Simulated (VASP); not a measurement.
# BP in VASP: further runs

Runs on BP. Level: PBE+D3(BJ). Tasks: single point.

Program: VASP 6.6.1. These are calculated values, not measurements. Logs are shortened: lines on timing, memory, paths and dates and some standing lists are left out, and cuts for length are marked.

### 1 The cell of the first run

The cell holds a slab with vacuum, 4 atoms: a = 3.206 Å, b = 3.206 Å, c = 17.500 Å, α = 90.00°, β = 90.00°, γ = 120.00°.

### 2 Single point, PBE+D3(BJ)

Contents of INCAR:

```
PREC = Accurate
ENCUT = 420
EDIFF = 1E-6
ISMEAR = 0
SIGMA = 0.05
LREAL = False
LASPH = True
NELM = 120
ALGO = Normal
ISIF = 2
LWAVE = False
LCHARG = False
LDIPOL = True
IDIPOL = 3
DIPOL = 0.5 0.5 0.365
GGA = PE
IVDW = 12
NBANDS = 16
GGA_COMPAT = False
NELMDL = -8
```

Contents of KPOINTS:

```
regular mesh
0
Gamma
  9 9 1
```

Contents of POSCAR:

```
BP
1.0
    3.2059829824      0.0000000000      0.0000000000
   -1.6029914912      2.7764627069      0.0000000000
    0.0000000000      0.0000000000     17.5000000000
B P
2 2
Direct
    0.3333333333      0.6666666667      0.2571428571
    0.3333333333      0.6666666667      0.4731428571
    0.6666666667      0.3333333333      0.2571428571
    0.6666666667      0.3333333333      0.4731428571
```

Potentials or basis: VASP PAW PBE potentials, release 64 (B, P).

Command:

```console
> cat potpaw_PBE.64/B/POTCAR potpaw_PBE.64/P/POTCAR > POTCAR
> mpirun -np 1 vasp_std > vasp.out
```

OUTCAR:

```text
PREC = Accurate
   ENCUT = 420
   EDIFF = 1E-6
   ISMEAR = 0
   LREAL = False
   LASPH = True
   NELM = 120
   ISIF = 2
   GGA = PE
   IVDW = 12
   NELMDL = -8
 IVDW          = 12

 ion  position               nearest neighbor table
   1  0.333  0.667  0.257-   3 1.85   3 1.85   3 1.85
   2  0.333  0.667  0.473-   4 1.85   4 1.85   4 1.85
   3  0.667  0.333  0.257-   1 1.85   1 1.85   1 1.85
   4  0.667  0.333  0.473-   2 1.85   2 1.85   2 1.85

  LATTYP: Found a hexagonal cell.
 ALAT       =     3.2059829824
 C/A-ratio  =     5.4585442581

  Lattice vectors:

 A1 = (   3.2059829824,   0.0000000000,   0.0000000000)
 A2 = (  -1.6029914912,   2.7764627069,   0.0000000000)
 A3 = (   0.0000000000,   0.0000000000,  17.5000000000)

Analysis of symmetry for initial positions (statically):
=====================================================================
 Subroutine PRICEL returns:
 Original cell was already a primitive cell.

 Routine SETGRP: Setting up the symmetry group for a
 hexagonal supercell.

 Subroutine GETGRP returns: Found 12 space group operations
 (whereof  6 operations were pure point group operations)
 out of a pool of 24 trial point group operations.

The static configuration has the point symmetry C_3v.
 The point group associated with its full space group is D_3h.

Analysis of symmetry for dynamics (positions and initial velocities):
=====================================================================
 Subroutine PRICEL returns:
 Original cell was already a primitive cell.

 Routine SETGRP: Setting up the symmetry group for a
 hexagonal supercell.

 Subroutine GETGRP returns: Found 12 space group operations
 (whereof  6 operations were pure point group operations)
 out of a pool of 24 trial point group operations.

The dynamic configuration has the point symmetry C_3v.
 The point group associated with its full space group is D_3h.

 Subroutine INISYM returns: Found 12 space group operations
 (whereof  6 operations are pure point group operations),
 and found     1 'primitive' translations

----------------------------------------------------------------------------------------

                                     Primitive cell

  volume of cell :     155.7726

  direct lattice vectors                    reciprocal lattice vectors
     3.205982982  0.000000000  0.000000000     0.311916815  0.180085257  0.000000000
    -1.602991491  2.776462707  0.000000000     0.000000000  0.360170514  0.000000000
     0.000000000  0.000000000 17.500000000     0.000000000  0.000000000  0.057142857

[... 85 lines left out ...]
   NELECT =      16.0000    total number of electrons
   NUPDOWN=      -1.0000    fix difference up-down
   EMIN   =  10.00;   EMAX   =-10.00  energy-range for DOS
   EFERMI =   0.00;   METHOD = LEGACY
   ISMEAR =     0;   SIGMA  =   0.05  broadening in eV -4-tet -1-fermi 0-gaus
   EFERMI_NEDOS =   21; number of points for ismear=-14 and -15
   IALGO  =     38    algorithm
   IMIX   =      4    mixing-type and parameters
     AMIX     =   0.40;   BMIX     =  1.00
     AMIX_MAG =   1.60;   BMIX_MAG =  1.00
  volume/ion in A,a.u.               =      38.94       262.80
  Fermi-wavevector in a.u.,A,eV,Ry     =   0.766686  1.448827  7.997615  0.587808
  Thomas-Fermi vector in A             =   1.867079
   LORBIT       =      0    0 simple, 1 ext, 2 COOP (PROOUT), +10 PAW based schemes
   GGA     = PE    functional components
   LHFCALC =     F    Hartree Fock is set to
   AEXX    =    0.0000 exact exchange contribution
   IVDW    =    12    specifies the selected vdW correction
   LEPSILON=     F    determine dielectric tensor
   LRPA    =     F    only Hartree local field effects (RPA)
 non-spin polarized calculation
 Gauss-broadening in eV      SIGMA  =   0.05
  energy-cutoff  :      420.00
  volume of cell :      155.77
 maximum number of plane-waves:      3119
 NGX is ok and might be reduce to    24
   NGX = 11   NGY = 11   NGZ = 59

 dipolmoment           0.000000      0.000000      0.000119 electrons x Angstroem

 number of electron      16.0000002 magnetization

 dipolmoment           0.000000      0.000000     -0.000001 electrons x Angstroem

 Free energy of the ion-electron system (eV)
  ---------------------------------------------------
  ext. energy  EPLUGINS =         0.00000000
  ---------------------------------------------------
  free energy    TOTEN  =       -24.26581446 eV

  energy without entropy =      -24.26454507  energy(sigma->0) =      -24.26517976

 E-fermi :  -0.9854     XC(G=0):  -4.3766

 val. band max:       -1.0006006015   @ k =   0.3333   0.3333   0.0000
 cond. band min:      -0.9701106601   @ k =   0.3333   0.3333   0.0000
 fundamental gap:      0.0304899414
 Fermi energy:        -0.9853556308

 k-point     1 :       0.0000    0.0000    0.0000
  band No.  band energies     occupation
      1     -15.2553      2.00000
      2     -15.0932      2.00000
      3      -6.1651      2.00000
      4      -5.0839      2.00000
      5      -3.1230      2.00000
      6      -3.1230      2.00000
[... 205 lines left out ...]
      3      -9.4412      2.00000
      4      -9.3069      2.00000
      5      -7.7957      2.00000
      6      -7.6868      2.00000
[... 8 lines left out ...]
     15       6.8940      0.00000
     16       7.5554      0.00000

------------------------ aborting loop because EDIFF is reached ----------------------------------------

 vacuum level on the upper side and lower side of the slab       (xc-potential included)        -0.132        -0.134

 Edisp (eV)   -0.68834

 E8    (eV) :    -0.2587

  FORCE on cell =-STRESS in cart. coord.  units (eV):
  Direction    XX          YY          ZZ          XY          YZ          ZX
  --------------------------------------------------------------------------------------
  -------------------------------------------------------------------------------------
  Total      -0.41129    -0.41129     0.35700     0.00000    -0.00000     0.00000
  in kB      -4.23022    -4.23022     3.67185     0.00000    -0.00000     0.00000
  external pressure =       -1.60 kB  Pullay stress =        0.00 kB

 VOLUME and BASIS-vectors are now :
 -----------------------------------------------------------------------------
  energy-cutoff  :      420.00
  volume of cell :      155.77
      direct lattice vectors                 reciprocal lattice vectors
     3.205982982  0.000000000  0.000000000     0.311916815  0.180085257  0.000000000
    -1.602991491  2.776462707  0.000000000     0.000000000  0.360170514  0.000000000
     0.000000000  0.000000000 17.500000000     0.000000000  0.000000000  0.057142857

 POSITION                                       TOTAL-FORCE (eV/Angst)
 -----------------------------------------------------------------------------------
     -0.00000      1.85098      4.50000        -0.000000     -0.000000     -0.044975
     -0.00000      1.85098      8.28000        -0.000000     -0.000000      0.044975
      1.60299      0.92549      4.50000         0.000000      0.000000     -0.053927
      1.60299      0.92549      8.28000         0.000000      0.000000      0.053927
 -----------------------------------------------------------------------------------
    total drift:                               -0.000000      0.000000     -0.000016

  FREE ENERGIE OF THE ION-ELECTRON SYSTEM (eV)
  ---------------------------------------------------
  free  energy   TOTEN  =       -24.9541496431 eV

  energy  without entropy=      -24.9528802491  energy(sigma->0) =      -24.95351495

 vacuum level on the upper side and lower side of the slab         3.601         3.600
```

OSZICAR:

```text
N       E                     dE             d eps       ncg     rms          rms(c)
DAV:   1     0.715415097531E+02    0.71542E+02   -0.49545E+03   384   0.639E+02
DAV:   2    -0.190392140181E+02   -0.90581E+02   -0.80010E+02   536   0.140E+02
DAV:   3    -0.258365097272E+02   -0.67973E+01   -0.66983E+01   504   0.429E+01
[... 16 lines left out ...]
DAV:  20    -0.242657886459E+02   -0.51178E-04   -0.48734E-06   488   0.892E-03    0.171E-02
DAV:  21    -0.242658054570E+02   -0.16811E-04   -0.11951E-06   472   0.443E-03    0.614E-03
DAV:  22    -0.242658102752E+02   -0.48181E-05   -0.32388E-07   368   0.253E-03    0.218E-03
DAV:  23    -0.242658138426E+02   -0.35674E-05   -0.23340E-07   360   0.153E-03    0.233E-03
DAV:  24    -0.242658144598E+02   -0.61721E-06   -0.27774E-08   400   0.771E-04
   1 F= -.24954150E+02 E0= -.24953515E+02  d E =-.126939E-02
```

Wall time 28 s (1 thread of Intel Xeon (Emerald Rapids), shared host); peak memory 0.25 GiB.

What came out:

```
Free energy                : -24.9541 eV
Largest force              : 0.054 eV/Å
Band gap on the k mesh     : 0.03 eV
Dispersion energy per atom : -0.172 eV
```

Forces in eV/Å, atoms in the order of the input:
```
B    0.000  0.000 -0.045
B    0.000  0.000  0.045
P    0.000  0.000 -0.054
P    0.000  0.000  0.054
```

Levels at points of the mesh, in eV from the valence-band top:
```
           k point  band 6  band 7  band 8  band 9  band 10  band 11
(0.00, 0.00, 0.00)   -2.12   -2.08   -2.08    3.28     4.14     4.17
```

Caveat: semilocal functionals underestimate gaps, and a narrow one can read as zero.

### 3 Single point, PBE+D3(BJ)

Contents of INCAR:

```
SYSTEM = BP
ALGO = Normal
DIPOL = 0.5 0.5 0.350
EDIFF = 1E-6
ENCUT = 420
GGA = PE
GGA_COMPAT = .False.
IDIPOL = 3
ISIF = 2
ISMEAR = 0
IVDW = 12
LASPH = .True.
LCHARG = .False.
LDIPOL = .True.
LREAL = .False.
LWAVE = .False.
NBANDS = 16
NELM = 120
NELMDL = -8
PREC = Accurate
SIGMA = 0.05
```

Contents of KPOINTS:

```
k-points
0
Gamma
  9 9 1
  0 0 0
```

Contents of POSCAR:

```
BP
1.0
    3.2059829824      0.0000000000      0.0000000000
   -1.6029914912      2.7764627069      0.0000000000
    0.0000000000      0.0000000000     17.5000000000
B P
2 2
Direct
    0.3333333333      0.6666666667      0.2571428571
    0.3333333333      0.6666666667      0.4428571429
    0.6666666667      0.3333333333      0.2571428571
    0.6666666667      0.3333333333      0.4428571429
```

Potentials or basis: VASP PAW PBE potentials, release 64 (B, P).

Command:

```console
> cat potpaw_PBE.64/B/POTCAR potpaw_PBE.64/P/POTCAR > POTCAR
> mpirun -np 1 vasp_std > vasp.out
```

Run time: 29 s. Hardware: 1 thread of Intel Xeon (Emerald Rapids), shared host; peak memory 0.25 GiB.

It converged, with:

```
Free energy                : -24.7709 eV
Largest force              : 0.487 eV/Å
Band gap on the k mesh     : 0.31 eV (least direct gap 0.47 eV)
Dispersion energy per atom : -0.191 eV
```

Forces in eV/Å, atoms in the order of the input:
```
B    0.000  0.000 -0.311
B    0.000  0.000  0.311
P    0.000  0.000 -0.487
P    0.000  0.000  0.487
```

Levels at points of the mesh, in eV from the valence-band top:
```
           k point  band 6  band 7  band 8  band 9  band 10  band 11
(0.00, 0.00, 0.00)   -1.96   -1.79   -1.79    3.71     4.28     4.28
```

Caveat: semilocal functionals underestimate gaps, and a narrow one can read as zero.

### 4 Single point, PBE+D3(BJ)

Contents of INCAR:

```
SYSTEM = BP
PREC = Accurate
ENCUT = 420
EDIFF = 1E-6
ISMEAR = 0
SIGMA = 0.05
LREAL = .FALSE.
LASPH = .TRUE.
NELM = 120
ALGO = Normal
ISIF = 2
LWAVE = .FALSE.
LCHARG = .TRUE.
LDIPOL = .TRUE.
IDIPOL = 3
DIPOL = 0.5 0.5 0.377
GGA = PE
IVDW = 12
LELF = .TRUE.
LVHAR = .TRUE.
LVACPOTAV = .TRUE.
NBANDS = 16
GGA_COMPAT = .FALSE.
NELMDL = -8
```

Contents of KPOINTS:

```
regular mesh
0
G
  9 9 1
  0 0 0
```

Contents of POSCAR:

```
BP
1.0
    3.2059829824      0.0000000000      0.0000000000
   -1.6029914912      2.7764627069      0.0000000000
    0.0000000000      0.0000000000     17.5000000000
B P
2 2
Direct
    0.3333333333      0.6666666667      0.2571428571
    0.3333333333      0.6666666667      0.4960000000
    0.6666666667      0.3333333333      0.2571428571
    0.6666666667      0.3333333333      0.4960000000
```

Command:

```console
> cat potpaw_PBE.64/B/POTCAR potpaw_PBE.64/P/POTCAR > POTCAR
> mpirun -np 1 vasp_std > vasp.out
```

Run time: 26 s. Hardware: 1 thread of Intel Xeon 8481C, shared host; peak memory 0.25 GiB.

Results (log left out):

```yaml
Free_energy: -24.9648 eV
Largest_force: 0.025 eV/Å
Band_gap_on_the_k_mesh: 0.41 eV
Dispersion_energy_per_atom: -0.161 eV
```

Forces in eV/Å, atoms in the order of the input:
```
B    0.000  0.000  0.003
B    0.000  0.000 -0.003
P    0.000  0.000  0.025
P    0.000  0.000 -0.025
```

Levels at points of the mesh, in eV from the valence-band top:
| k point | band 5 | band 6 | band 7 | band 8 | band 9 | band 10 | band 11 | band 12 |
| --- | --- | --- | --- | --- | --- | --- | --- | --- |
| (0.00, 0.00, 0.00) | -1.91 | -1.91 | -1.89 | -1.89 | 3.38 | 4.25 | 4.41 | 4.41 |

Caveat: semilocal functionals underestimate gaps, and a narrow one can read as zero.

### 5 Summary

| cell | gap on the mesh (eV) | largest force (eV/Å) |
| --- | --- | --- |
| as given, atomic positions A | 0.03 | 0.05 |
| as given, atomic positions B | 0.31 | 0.49 |
| as given, atomic positions C | 0.41 | 0.03 |

Alike in all rows: task single point; level PBE+D3(BJ); potentials or basis VASP PAW PBE potentials, release 64 (B, P); no spin polarisation; k mesh 9 × 9 × 1; cutoff (eV) 420; smearing gaussian 0.05 eV.

Caveats: semilocal functionals underestimate gaps, and a narrow one can read as zero.

Total energies depend on the potentials used, so only differences within one code and one set of settings carry meaning.
